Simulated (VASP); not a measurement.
# CaF2 (Imm2) in VASP: single point with PBE

Aim: the single point of CaF2 with PBE.

Everything below comes from runs of VASP 6.6.1. Logs are shortened: lines on timing, memory, paths and dates and some standing lists are left out, and cuts for length are marked.

### Step 1. The cell of the first run

It takes space group Imm2 (No. 44, orthorhombic). Conventional cell: a = 3.863 Å, b = 3.863 Å, c = 5.463 Å, α = 90.00°, β = 90.00°, γ = 90.00°. Within 3.0 Å of Ca (site symmetry mm2) lie 8 F at 2.28 to 2.45 Å. Within 3.0 Å of F (site symmetry mm2) lie 4 Ca at 2.28 to 2.45 Å and 6 F at 2.58 to 2.88 Å. F (site symmetry mm2) has 4 Ca at 2.37 Å and 6 F at 2.58 to 2.88 Å within 3.1 Å.

### Step 2. Single point, PBE (one atom moved)

The input, INCAR:

```
ALGO     = Normal         # electronic algorithm
EDIFF    = 1E-6           # SCF threshold, eV
ENCUT    = 520            # plane-wave cutoff, eV
GGA      = PE             # functional
ISIF     = 2              # what is computed and relaxed
ISMEAR   = 0              # smearing method
LASPH    = T              # aspherical terms in the spheres
LCHARG   = F              # write CHGCAR
LREAL    = F              # projectors in reciprocal space
LWAVE    = F              # write WAVECAR
NBANDS   = 19             # bands
NELM     = 60             # most SCF steps
PREC     = Accurate       # precision mode
SIGMA    = 0.02           # smearing width, eV
```

The input, KPOINTS:

```
k-points
0
Gamma
  8 8 8
```

The input, POSCAR:

```
CaF2
1.0
    0.0000000000      2.7312500000      2.7312500000
    2.7312500000      0.0000000000      2.7312500000
    2.7312500000      2.7312500000      0.0000000000
Ca F
1 2
Direct
    0.0000000000      0.0000000000      0.0000000000
    0.2774599542      0.2774599542      0.2225400458
    0.7500000000      0.7500000000      0.7500000000
```

Potentials or basis: VASP PAW PBE potentials, release 64 (Ca_sv, F).

Launch:

```
$ cat potpaw_PBE.64/Ca_sv/POTCAR potpaw_PBE.64/F/POTCAR > POTCAR
$ mpirun -np 1 vasp_std > vasp.out
```

OUTCAR:

```text
EDIFF = 1E-6
   ENCUT = 520
   GGA = PE
   ISIF = 2
   ISMEAR = 0
   LASPH = T
   LREAL = F
   NELM = 60
   PREC = Accurate

 ion  position               nearest neighbor table
   1  0.000  0.000  0.000-   2 2.28   2 2.28   3 2.37   3 2.37   3 2.37   3 2.37   2 2.45   2 2.45

   2  0.277  0.277  0.223-   1 2.28   1 2.28   1 2.45   1 2.45
   3  0.750  0.750  0.750-   1 2.37   1 2.37   1 2.37   1 2.37

  LATTYP: Found a face centered cubic cell.
 ALAT       =     5.4625000000

  Lattice vectors:

 A1 = (   0.0000000000,   2.7312500000,   2.7312500000)
 A2 = (   2.7312500000,   0.0000000000,   2.7312500000)
 A3 = (   2.7312500000,   2.7312500000,   0.0000000000)

Analysis of symmetry for initial positions (statically):
=====================================================================
 Subroutine PRICEL returns:
 Original cell was already a primitive cell.

 Routine SETGRP: Setting up the symmetry group for a
 face centered cubic supercell.

 Subroutine GETGRP returns: Found  4 space group operations
 (whereof  4 operations were pure point group operations)
 out of a pool of 48 trial point group operations.

The static configuration has the point symmetry C_2v.

Analysis of symmetry for dynamics (positions and initial velocities):
=====================================================================
 Subroutine PRICEL returns:
 Original cell was already a primitive cell.

 Routine SETGRP: Setting up the symmetry group for a
 face centered cubic supercell.

 Subroutine GETGRP returns: Found  4 space group operations
 (whereof  4 operations were pure point group operations)
 out of a pool of 48 trial point group operations.

The dynamic configuration has the point symmetry C_2v.

 Subroutine INISYM returns: Found  4 space group operations
 (whereof  4 operations are pure point group operations),
 and found     1 'primitive' translations

----------------------------------------------------------------------------------------

                                     Primitive cell

  volume of cell :      40.7488

  direct lattice vectors                    reciprocal lattice vectors
     0.000000000  2.731250000  2.731250000    -0.183066362  0.183066362  0.183066362
     2.731250000  0.000000000  2.731250000     0.183066362 -0.183066362  0.183066362
     2.731250000  2.731250000  0.000000000     0.183066362  0.183066362 -0.183066362

  length of vectors
     3.862570792  3.862570792  3.862570792     0.317080239  0.317080239  0.317080239

  position of ions in fractional coordinates (direct lattice)
     0.000000000  0.000000000  0.000000000
     0.277459954  0.277459954  0.222540046
     0.750000000  0.750000000  0.750000000

  ion indices of the primitive-cell ions
   primitive index   ion index
                 1           1
                 2           2
                 3           3

----------------------------------------------------------------------------------------

 KPOINTS: k-points

Automatic generation of k-mesh.
 Grid dimensions read from file:
 generate k-points for:    8    8    8

 Generating k-lattice:

  Cartesian coordinates                     Fractional coordinates (reciprocal lattice)
    -0.022883295  0.022883295  0.022883295     0.125000000  0.000000000  0.000000000
     0.022883295 -0.022883295  0.022883295     0.000000000  0.125000000  0.000000000
     0.022883295  0.022883295 -0.022883295     0.000000000  0.000000000  0.125000000

  Length of vectors
     0.039635030  0.039635030  0.039635030

  Shift w.r.t. Gamma in fractional coordinates (k-lattice)
     0.000000000  0.000000000  0.000000000

 Subroutine IBZKPT returns following result:
 ===========================================

 Found     95 irreducible k-points:

 Following reciprocal coordinates:
            Coordinates               Weight
  0.000000  0.000000  0.000000      1.000000
  0.125000  0.000000  0.000000      4.000000
  0.000000  0.000000  0.125000      4.000000
  0.250000  0.000000  0.000000      4.000000
  0.000000  0.000000  0.250000      4.000000
  0.375000  0.000000  0.000000      4.000000
[... 16 lines left out ...]
  0.125000  0.125000 -0.375000      4.000000
 -0.375000  0.125000  0.000000      4.000000
 [... further k-points ...]
   k-points           NKPTS =     95   k-points in BZ     NKDIM =     95   number of bands    NBANDS=     19
   number of dos      NEDOS =    301   number of ions     NIONS =      3
   total plane-waves  NPLWV =  27000
   dimension x,y,z NGX =    30 NGY =   30 NGZ =   30
   dimension x,y,z NGXF=    60 NGYF=   60 NGZF=   60
   ions per type =               1   2
   NGX,Y,Z   is equivalent  to a cutoff of  12.91, 12.91, 12.91 a.u.
   NGXF,Y,Z  is equivalent  to a cutoff of  25.82, 25.82, 25.82 a.u.
 SYSTEM =  unknown system
   PREC   = accura    normal or accurate (medium, high low for compatibility)
   ISTART =      0    job   : 0-new  1-cont  2-samecut
   ICHARG =      2    charge: 1-file 2-atom 10-const
   ISPIN  =      1    spin polarized calculation?
   LNONCOLLINEAR =      F non collinear calculations
   LSORBIT =      F    spin-orbit coupling
   LASPH  =      T    aspherical Exc in radial PAW
   ENCUT  =  520.0 eV  38.22 Ry    6.18 a.u.   7.18  7.18  7.18*2*pi/ulx,y,z
   NELM   =     60;   NELMIN=  2; NELMDL= -5     # of ELM steps
   EDIFF  = 0.1E-05   stopping-criterion for ELM
   LREAL  =      F    real-space projection
   EDIFFG = 0.1E-04   stopping-criterion for IOM
   NSW    =      0    number of steps for IOM
   IBRION =     -1    ionic relax: 0-MD 1-quasi-New 2-CG
   NFREE  =      0    steps in history (QN), initial steepest desc. (CG)
   ISIF   =      2    stress and relaxation
   ISYM   =      2    0-nonsym 1-usesym 2-fastsym
   POTIM  = 0.5000    time-step for ionic-motion
   TEBEG  =    0.0;   TEEND  =   0.0 temperature during run
   PSTRESS=    0.0 pullay stress
   NELECT =      24.0000    total number of electrons
   NUPDOWN=      -1.0000    fix difference up-down
   EMIN   =  10.00;   EMAX   =-10.00  energy-range for DOS
   EFERMI =   0.00;   METHOD = LEGACY
   ISMEAR =     0;   SIGMA  =   0.02  broadening in eV -4-tet -1-fermi 0-gaus
   EFERMI_NEDOS =   21; number of points for ismear=-14 and -15
   IALGO  =     38    algorithm
   IMIX   =      4    mixing-type and parameters
     AMIX     =   0.40;   BMIX     =  1.00
     AMIX_MAG =   1.60;   BMIX_MAG =  1.00
  volume/ion in A,a.u.               =      13.58        91.66
  Fermi-wavevector in a.u.,A,eV,Ry     =   1.372273  2.593220 25.621575  1.883133
  Thomas-Fermi vector in A             =   2.497895
   LORBIT       =      0    0 simple, 1 ext, 2 COOP (PROOUT), +10 PAW based schemes
   GGA     = PE    functional components
   LHFCALC =     F    Hartree Fock is set to
   AEXX    =    0.0000 exact exchange contribution
   IVDW    =     0    specifies the selected vdW correction
   LEPSILON=     F    determine dielectric tensor
   LRPA    =     F    only Hartree local field effects (RPA)
 non-spin polarized calculation
 Gauss-broadening in eV      SIGMA  =   0.02
  energy-cutoff  :      520.00
  volume of cell :       40.75
 maximum number of plane-waves:      1121
 NGX is ok and might be reduce to    30
   NGX = 15   NGY = 15   NGZ = 15

 number of electron      23.9999997 magnetization

 Free energy of the ion-electron system (eV)
  ---------------------------------------------------
  ext. energy  EPLUGINS =         0.00000000
  ---------------------------------------------------
  free energy    TOTEN  =       -17.27517475 eV

  energy without entropy =      -17.27517475  energy(sigma->0) =      -17.27517475

 E-fermi :  -0.7839     XC(G=0):  -9.6260

 val. band max:       -0.9393321586   @ k =   0.5000   0.5000   0.0000
 cond. band min:       6.2697463436   @ k =   0.0000   0.0000   0.0000
 fundamental gap:      7.2090785023
 Fermi energy:        -0.7838700390

 k-point     1 :       0.0000    0.0000    0.0000
  band No.  band energies     occupation
      1     -36.9824      2.00000
      2     -20.9142      2.00000
      3     -20.1302      2.00000
      4     -17.9340      2.00000
      5     -17.9183      2.00000
      6     -17.9112      2.00000
[... 11 lines left out ...]
     18      10.4487      0.00000
     19      15.9201      0.00000

 k-point     2 :       0.1250    0.0000    0.0000
  band No.  band energies     occupation
      1     -36.9772      2.00000
      2     -20.9670      2.00000
      3     -20.1661      2.00000
      4     -17.9399      2.00000
      5     -17.9273      2.00000
      6     -17.8286      2.00000
[... 11 lines left out ...]
     18      10.3488      0.00000
     19      15.1869      0.00000

 k-point     3 :       0.0000    0.0000    0.1250
  band No.  band energies     occupation
      1     -36.9777      2.00000
      2     -20.9429      2.00000
      3     -20.1751      2.00000
      4     -17.9318      2.00000
      5     -17.9246      2.00000
      6     -17.8583      2.00000
[... 11 lines left out ...]
     18      10.4178      0.00000
     19      15.3704      0.00000

 k-point     4 :       0.2500    0.0000    0.0000
  band No.  band energies     occupation
      1     -36.9648      2.00000
      2     -21.0632      2.00000
      3     -20.2837      2.00000
      4     -17.9541      2.00000
      5     -17.9422      2.00000
      6     -17.6298      2.00000
[... 11 lines left out ...]
     18      10.1880      0.00000
     19      13.8872      0.00000

 k-point     5 :       0.0000    0.0000    0.2500
  band No.  band energies     occupation
      1     -36.9663      2.00000
      2     -20.9829      2.00000
      3     -20.3147      2.00000
      4     -17.9431      2.00000
      5     -17.9398      2.00000
      6     -17.7064      2.00000
[... 11 lines left out ...]
     18      10.3415      0.00000
     19      14.1075      0.00000

 k-point     6 :       0.3750    0.0000    0.0000
  band No.  band energies     occupation
      1     -36.9524      2.00000
      2     -21.1232      2.00000
      3     -20.4358      2.00000
      4     -17.9681      2.00000
      5     -17.9573      2.00000
      6     -17.4271      2.00000
[... 11 lines left out ...]
     18      10.0452      0.00000
     19      12.9802      0.00000

 k-point     7 :       0.0000    0.0000    0.3750
  band No.  band energies     occupation
      1     -36.9549      2.00000
      2     -20.9729      2.00000
      3     -20.5063      2.00000
      4     -17.9555      2.00000
      5     -17.9548      2.00000
      6     -17.5475      2.00000
[... 11 lines left out ...]
     18      10.2624      0.00000
     19      13.0969      0.00000

 k-point     8 :       0.5000    0.0000    0.0000
  band No.  band energies     occupation
      1     -36.9472      2.00000
      2     -21.1367      2.00000
      3     -20.5089      2.00000
      4     -17.9739      2.00000
      5     -17.9635      2.00000
      6     -17.3426      2.00000
[... 256 lines left out ...]
 k-point    20 :       0.5000    0.1250    0.0000
  band No.  band energies     occupation
      1     -36.9459      2.00000
      2     -21.0949      2.00000
      3     -20.5821      2.00000
      4     -17.9831      2.00000
      5     -17.8710      2.00000
      6     -17.4029      2.00000
[... 11 lines left out ...]
     18      10.5988      0.00000
     19      12.9607      0.00000

 k-point    21 :       0.0000    0.5000    0.1250
  band No.  band energies     occupation
      1     -36.9458      2.00000
      2     -21.1205      2.00000
      3     -20.5528      2.00000
      4     -17.9825      2.00000
      5     -17.9054      2.00000
      6     -17.3707      2.00000
[... 11 lines left out ...]
     18      10.6450      0.00000
     19      12.9345      0.00000

 k-point    22 :       0.1250    0.0000    0.5000
  band No.  band energies     occupation
      1     -36.9483      2.00000
      2     -20.9289      2.00000
      3     -20.6699      2.00000
      4     -17.9769      2.00000
      5     -17.8586      2.00000
      6     -17.5245      2.00000
[... 11 lines left out ...]
     18      10.6554      0.00000
     19      12.9836      0.00000

 k-point    23 :       0.1250    0.1250   -0.3750
  band No.  band energies     occupation
      1     -36.9484      2.00000
      2     -20.9472      2.00000
      3     -20.6388      2.00000
      4     -17.9702      2.00000
      5     -17.9104      2.00000
      6     -17.4949      2.00000
[... 11 lines left out ...]
     18      10.6730      0.00000
     19      12.9737      0.00000

 k-point    24 :      -0.3750    0.1250    0.0000
  band No.  band energies     occupation
      1     -36.9472      2.00000
      2     -21.1156      2.00000
      3     -20.5440      2.00000
      4     -17.9741      2.00000
      5     -17.8913      2.00000
      6     -17.3998      2.00000
[... 11 lines left out ...]
     18      10.6853      0.00000
     19      13.0733      0.00000

 [... further k-points ...]
[... 5 lines left out ...]
  --------------------------------------------------------------------------------------
  -------------------------------------------------------------------------------------
  Total        0.7436120      0.7436120      0.8654158     -0.4289197      0.0000000      0.0000000
  in kB       29.2376609     29.2376609     34.0267935    -16.8644520      0.0000000      0.0000000
  external PRESSURE =      30.8340384 kB  Pullay stress =       0.0000000 kB

 VOLUME and BASIS-vectors are now :
 -----------------------------------------------------------------------------
  energy-cutoff  :      520.00
  volume of cell :       40.75
      direct lattice vectors                 reciprocal lattice vectors
     0.000000000  2.731250000  2.731250000    -0.183066362  0.183066362  0.183066362
     2.731250000  0.000000000  2.731250000     0.183066362 -0.183066362  0.183066362
     2.731250000  2.731250000  0.000000000     0.183066362  0.183066362 -0.183066362

 POSITION                                       TOTAL-FORCE (eV/Angst)
 -----------------------------------------------------------------------------------
      0.00000      0.00000      0.00000         0.000000      0.000000      0.343835
      1.36563      1.36563      1.51562        -0.000000     -0.000000     -0.726864
      4.09688      4.09688      4.09688         0.000000      0.000000      0.383029
 -----------------------------------------------------------------------------------
    total drift:                                0.000000      0.000000     -0.000251

  FREE ENERGIE OF THE ION-ELECTRON SYSTEM (eV)
  ---------------------------------------------------
  free  energy   TOTEN  =       -17.2751747476 eV

  energy  without entropy=      -17.2751747476  energy(sigma->0) =      -17.27517475
```

Wall time 43 s (1 thread of Intel Xeon Platinum 8488C (Sapphire Rapids), shared host); peak memory 0.21 GiB.

Results:

| Property | Result |
| --- | --- |
| Free energy | -17.2752 eV |
| Pressure | 3.1 GPa |
| Largest force | 0.727 eV/Å |
| Band gap on the k mesh | 7.21 eV (least direct gap 7.46 eV) |

Forces in eV/Å, atoms in the order of the input:
```
Ca   0.000  0.000  0.344
F    0.000  0.000 -0.727
F    0.000  0.000  0.383
```

Stress tensor (GPa, compression positive):
```
 2.92 -1.69  0.00
-1.69  2.92  0.00
 0.00  0.00  3.40
```

Levels at points of the mesh, in eV from the valence-band top:
```csv
k point,band 8,band 9,band 10,band 11,band 12,band 13,band 14,band 15,band 16,band 17
"(0.00, 0.00, 0.00)",-2.16,-2.04,-0.33,-0.27,-0.25,7.21,9.14,9.16,10.99,11.28
"(0.50, 0.00, 0.00)",-1.50,-1.27,-1.18,-1.02,-0.83,9.23,9.48,9.56,10.68,10.71
"(0.00, 0.00, 0.50)",-1.57,-1.32,-1.22,-0.88,-0.65,9.26,9.45,9.77,10.76,11.01
"(0.50, 0.50, 0.00)",-1.70,-1.64,-0.50,-0.30,0.00,8.04,9.56,10.05,10.66,11.07
"(0.00, 0.50, 0.50)",-1.70,-1.66,-0.45,-0.34,-0.02,8.11,9.48,10.05,10.80,10.86
```

Caveat: the cell differs from its parent crystal (one atom moved); the cell stands under pressure. A k mesh can miss the band edges.
